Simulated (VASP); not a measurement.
# BaZrO3 (Pm-3m) in VASP: elastic constants with r2SCAN

Aim: the elastic constants of BaZrO3 with r2SCAN.

All numbers are computed with VASP 6.6.1; they aren't measurements. Logs are shortened: lines on timing, memory, paths and dates and some standing lists are left out, and cuts for length are marked.

### 1 The cell of the first run

The structure is cubic, space group Pm-3m (No. 221). Conventional cell: a = 4.205 Å, b = 4.205 Å, c = 4.205 Å, α = 90.00°, β = 90.00°, γ = 90.00°. Within 3.9 Å of Ba (site symmetry m-3m) lie 12 O at 2.97 Å and 8 Zr at 3.64 Å. Within 2.8 Å of Zr (site symmetry m-3m) lie 6 O at 2.10 Å. Within 2.8 Å of O (site symmetry 4/mmm) lie 2 Zr at 2.10 Å.

### 2 Elastic constants, r2SCAN

Input file INCAR:

```
SYSTEM = BaZrO3
PREC = Accurate ; ENCUT = 600
EDIFF = 1E-8 ; ISMEAR = 0
SIGMA = 0.05 ; LREAL = .FALSE.
LASPH = .TRUE. ; NELM = 80
ALGO = Normal ; ISIF = 3
LWAVE = .FALSE. ; LCHARG = .TRUE.
METAGGA = R2SCAN ; LMIXTAU = .TRUE.
NBANDS = 28 ; IBRION = 6
NFREE = 2 ; POTIM = 0.015
NSW = 1 ; KPAR = 4
```

Input file KPOINTS:

```
Automatic mesh
0
G
  6 6 6
  0 0 0
```

Input file POSCAR:

```
BaZrO3
1.0
    4.2050464628      0.0000000000      0.0000000000
    0.0000000000      4.2050464628      0.0000000000
    0.0000000000      0.0000000000      4.2050464628
Ba Zr O
1 1 3
Direct
    0.0000000000      0.0000000000      0.0000000000
    0.5000000000      0.5000000000      0.5000000000
    0.0000000000      0.5000000000      0.5000000000
    0.5000000000      0.5000000000      0.0000000000
    0.5000000000      0.0000000000      0.5000000000
```

Potentials or basis: VASP PAW PBE potentials, release 64 (Ba_sv, Zr_sv, O).

Launch:

```bash
$ cat potpaw_PBE.64/Ba_sv/POTCAR potpaw_PBE.64/Zr_sv/POTCAR potpaw_PBE.64/O/POTCAR > POTCAR
$ mpirun -np 4 vasp_std > vasp.out
```

OUTCAR:

```text
SYSTEM = BaZrO3
   PREC = Accurate
   ENCUT = 600
   EDIFF = 1E-8
   ISMEAR = 0
   LREAL = .FALSE.
   LASPH = .TRUE.
   NELM = 80
   ISIF = 3
   METAGGA = R2SCAN
   IBRION = 6
   NFREE = 2
   POTIM = 0.015
   NSW = 1

 ion  position               nearest neighbor table
   1  0.000  0.000  0.000-   3 2.97   4 2.97   5 2.97   3 2.97   5 2.97   3 2.97   4 2.97   3 2.97
                             4 2.97   5 2.97   5 2.97   4 2.97   2 3.64   2 3.64   2 3.64   2 3.64
   2  0.500  0.500  0.500-   3 2.10   4 2.10   5 2.10   4 2.10   5 2.10   3 2.10   1 3.64   1 3.64
                             1 3.64   1 3.64   1 3.64   1 3.64   1 3.64   1 3.64
   3  0.000  0.500  0.500-   2 2.10   2 2.10   1 2.97   1 2.97   1 2.97   1 2.97
   4  0.500  0.500  0.000-   2 2.10   2 2.10   1 2.97   1 2.97   1 2.97   1 2.97
   5  0.500  0.000  0.500-   2 2.10   2 2.10   1 2.97   1 2.97   1 2.97   1 2.97

  LATTYP: Found a simple cubic cell.
 ALAT       =     4.2050464628

  Lattice vectors:

 A1 = (   4.2050464628,   0.0000000000,   0.0000000000)
 A2 = (   0.0000000000,   4.2050464628,   0.0000000000)
 A3 = (   0.0000000000,   0.0000000000,   4.2050464628)

Analysis of symmetry for initial positions (statically):
=====================================================================
 Subroutine PRICEL returns:
 Original cell was already a primitive cell.

 Routine SETGRP: Setting up the symmetry group for a
 simple cubic supercell.

 Subroutine GETGRP returns: Found 48 space group operations
 (whereof 48 operations were pure point group operations)
 out of a pool of 48 trial point group operations.

The static configuration has the point symmetry O_h .

Analysis of symmetry for dynamics (positions and initial velocities):
=====================================================================
 Subroutine PRICEL returns:
 Original cell was already a primitive cell.

 Routine SETGRP: Setting up the symmetry group for a
 simple cubic supercell.

 Subroutine GETGRP returns: Found 48 space group operations
 (whereof 48 operations were pure point group operations)
 out of a pool of 48 trial point group operations.

The dynamic configuration has the point symmetry O_h .

 Subroutine INISYM returns: Found 48 space group operations
 (whereof 48 operations are pure point group operations),
 and found     1 'primitive' translations

----------------------------------------------------------------------------------------

                                     Primitive cell

  volume of cell :      74.3554

  direct lattice vectors                    reciprocal lattice vectors
     4.205046463  0.000000000  0.000000000     0.237809501  0.000000000  0.000000000
     0.000000000  4.205046463  0.000000000     0.000000000  0.237809501  0.000000000
     0.000000000  0.000000000  4.205046463     0.000000000  0.000000000  0.237809501

  length of vectors
     4.205046463  4.205046463  4.205046463     0.237809501  0.237809501  0.237809501

  position of ions in fractional coordinates (direct lattice)
     0.000000000  0.000000000  0.000000000
     0.500000000  0.500000000  0.500000000
     0.000000000  0.500000000  0.500000000
     0.500000000  0.500000000  0.000000000
     0.500000000  0.000000000  0.500000000

  ion indices of the primitive-cell ions
   primitive index   ion index
                 1           1
[... 122 lines left out ...]

------------------------ aborting loop because EDIFF is reached ----------------------------------------

  FORCE on cell =-STRESS in cart. coord.  units (eV):
  Direction    XX          YY          ZZ          XY          YZ          ZX
  --------------------------------------------------------------------------------------
  -------------------------------------------------------------------------------------
  Total        0.4092526      0.4092526      0.4092526      0.0000000      0.0000000     -0.0000000
  in kB        8.8183957      8.8183957      8.8183957      0.0000000      0.0000000     -0.0000000
  external PRESSURE =       8.8183957 kB  Pullay stress =       0.0000000 kB
[... 98 lines left out ...]
  FREE ENERGIE OF THE ION-ELECTRON SYSTEM (eV)
  ---------------------------------------------------
  free  energy   TOTEN  =       -85.0893292102 eV

  energy  without entropy=      -85.0893292102  energy(sigma->0) =      -85.08932921

[... ionic steps 4 to 18 ...]

--------------------------------------- Ionic step       19  -------------------------------------------

 number of electron      40.0000013 magnetization

------------------------ aborting loop because EDIFF is reached ----------------------------------------
[... 73 lines left out ...]
--------------------------------------- Ionic step       21  -------------------------------------------

 number of electron      40.0000013 magnetization

 Free energy of the ion-electron system (eV)
  ---------------------------------------------------
  ext. energy  EPLUGINS =         0.00000000
  ---------------------------------------------------
  free energy    TOTEN  =       -85.11303078 eV

  energy without entropy =      -85.11303078  energy(sigma->0) =      -85.11303078

 E-fermi :   3.7469     XC(G=0): -11.3364

 val. band max:        3.4141100674   @ k =   0.5000   0.5000   0.5000
 cond. band min:       7.0943031025   @ k =   0.0000   0.0000   0.0000
 fundamental gap:      3.6801930351
 Fermi energy:         3.7468716093

 k-point     1 :       0.0000    0.0000    0.0000
  band No.  band energies     occupation
      1     -45.1602      2.00000
      2     -22.6130      2.00000
      3     -22.5898      2.00000
      4     -22.5898      2.00000
      5     -22.5898      2.00000
      6     -13.9119      2.00000
[... 733 lines left out ...]
     27      11.6103      0.00000
     28      11.9549      0.00000

 [... further k-points ...]

------------------------ aborting loop because EDIFF is reached ----------------------------------------

  FORCE on cell =-STRESS in cart. coord.  units (eV):
  Direction    XX          YY          ZZ          XY          YZ          ZX
  --------------------------------------------------------------------------------------
  -------------------------------------------------------------------------------------
  Total        0.4047075      0.4080500      0.4076905      0.0000000      0.0000000      0.0000000
  in kB        8.7204599      8.7924836      8.7847367      0.0000000      0.0000000      0.0000000
  external PRESSURE =       8.7658934 kB  Pullay stress =       0.0000000 kB
[... 20 lines left out ...]
  FREE ENERGIE OF THE ION-ELECTRON SYSTEM (eV)
  ---------------------------------------------------
  free  energy   TOTEN  =       -85.1130307786 eV

  energy  without entropy=      -85.1130307786  energy(sigma->0) =      -85.11303078

 INTERNAL STRAIN TENSORS FROM STRAINED CELLS
 ============================================

 INTERNAL STRAIN TENSOR FOR ION    1 for displacements in x,y,z  (eV/Angst):
          X           Y           Z          XY          YZ          ZX
  --------------------------------------------------------------------------------
  x     0.00000     0.00000     0.00000     0.00000     0.00000    -0.00000
  y     0.00000     0.00000     0.00000     0.00000     0.00000     0.00000
  z     0.00000     0.00000     0.00000     0.00000     0.00000     0.00000

 INTERNAL STRAIN TENSORS FROM DISPLACED ATOMS
 ============================================

 INTERNAL STRAIN TENSOR FOR ION    1 for displacements in x,y,z  (eV/Angst):
          X           Y           Z          XY          YZ          ZX
  --------------------------------------------------------------------------------
  x     0.00000     0.00000     0.00000     0.00000     0.00000     0.00000
  y     0.00000     0.00000     0.00000     0.00000     0.00000     0.00000
  z     0.00000     0.00000     0.00000     0.00000     0.00000     0.00000

 INTERNAL STRAIN TENSOR FOR ION    5 for displacements in x,y,z  (eV/Angst):
          X           Y           Z          XY          YZ          ZX
  --------------------------------------------------------------------------------
  x     0.00000     0.00000     0.00000     0.00000     0.00000     0.00000
  y     0.00000     0.00000     0.00000     0.00000     0.00000     0.00000
  z     0.00000     0.00000     0.00000     0.00000     0.00000     0.00000

 Eigenvectors and eigenvalues of the dynamical matrix
 ----------------------------------------------------

   1 f  =   15.017365 THz    94.356889 2PiTHz  500.925386 cm-1    62.106804 meV
             X         Y         Z           dx          dy          dz
      0.000000  0.000000  0.000000     0.000200   -0.013964   -0.024141
      2.102523  2.102523  2.102523     0.000772   -0.054020   -0.093386
      0.000000  2.102523  2.102523    -0.006502   -0.142707   -0.246700
      2.102523  2.102523  0.000000     0.002040   -0.142707    0.786266
      2.102523  0.000000  2.102523     0.002040    0.454826   -0.246700
[... 105 lines left out ...]
  15 f/i=    0.015172 THz     0.095330 2PiTHz    0.506090 cm-1     0.062747 meV
             X         Y         Z           dx          dy          dz
      0.000000  0.000000  0.000000    -0.311207    0.528496   -0.341300
      2.102523  2.102523  2.102523    -0.255633    0.434120   -0.280352
      0.000000  2.102523  2.102523    -0.107099    0.181810   -0.117412
      2.102523  2.102523  0.000000    -0.107060    0.181810   -0.117455
      2.102523  0.000000  2.102523    -0.107060    0.181877   -0.117412

--------------------------------------------------------------------------------------------------------

 ELASTIC MODULI CONTR FROM IONIC RELAXATION (kBar)
 Direction    XX          YY          ZZ          XY          YZ          ZX
 --------------------------------------------------------------------------------
 XX           0.0000      0.0000      0.0000      0.0000      0.0000      0.0000
 YY           0.0000      0.0000      0.0000      0.0000      0.0000      0.0000
 ZZ           0.0000      0.0000      0.0000      0.0000      0.0000      0.0000
 XY           0.0000      0.0000      0.0000      0.0000      0.0000      0.0000
 YZ           0.0000      0.0000      0.0000      0.0000      0.0000      0.0000
 ZX           0.0000      0.0000      0.0000      0.0000      0.0000      0.0000
 --------------------------------------------------------------------------------

 TOTAL ELASTIC MODULI (kBar)
 Direction    XX          YY          ZZ          XY          YZ          ZX
 --------------------------------------------------------------------------------
 XX        3258.0223    862.8638    862.8638     -0.0000      0.0000      0.0000
 YY         862.8638   3258.0223    862.8638     -0.0000     -0.0000     -0.0000
 ZZ         862.8638    862.8638   3258.0223      0.0000     -0.0000     -0.0000
 XY          -0.0000     -0.0000      0.0000    932.3407      0.0000      0.0000
 YZ           0.0000     -0.0000     -0.0000      0.0000    932.3407      0.0000
 ZX           0.0000     -0.0000     -0.0000      0.0000      0.0000    932.3407
 --------------------------------------------------------------------------------
```

Wall time 28 min (4 MPI ranks of Intel Xeon Platinum 8488C (Sapphire Rapids), shared host); peak memory 0.51 GiB.

Results:

```yaml
Elastic_constants_C11_C12_C44: 327, 87, 93 GPa
Voigt_bulk_modulus: 167 GPa
Highest_phonon_frequency_at_Γ_LO-TO_splitting_left_out: 501 cm⁻¹
```

Phonon frequencies in cm⁻¹ (negative: imaginary):
| q point | frequencies |
| --- | --- |
| (0.000, 0.000, 0.000) | -1 -1 -1 116 116 116 203 203 203 208 208 208 501 501 501 |

Elastic tensor in Voigt notation (GPa, in the Cartesian axes of the cell as first typed):
```
327  87  87   0   0   0
 87 327  87   0   0   0
 87  87 327   0   0   0
  0   0   0  93   0   0
  0   0   0   0  93   0
  0   0   0   0   0  93
```

Clamped-ion elastic tensor (GPa):
```
327  87  87   0   0   0
 87 327  87   0   0   0
 87  87 327   0   0   0
  0   0   0  93   0   0
  0   0   0   0  93   0
  0   0   0   0   0  93
```

Note on the elastic constants: the cell is under a pressure of 0.88 GPa, the mean of the first three numbers on OUTCAR's first "in kB" line. With IBRION = 6, VASP's tables follow a convention in which the nine constants of the upper-left block (C11, C12, …, C33) lack the cell's pressure, while stability, moduli and sound speeds follow from the slopes of stress against strain, which include it. So 0.88 GPa was added to those nine, and the others, such as C44, are unchanged. That makes C11 327 GPa in place of 326, and the Voigt bulk modulus 167 GPa in place of 166. The table in the OUTCAR excerpt is as VASP printed it.

Caveat: the PAW data sets were made with another functional, which shifts forces and pressure a little; spin-orbit coupling is left out, which moves the levels of the heavy elements.
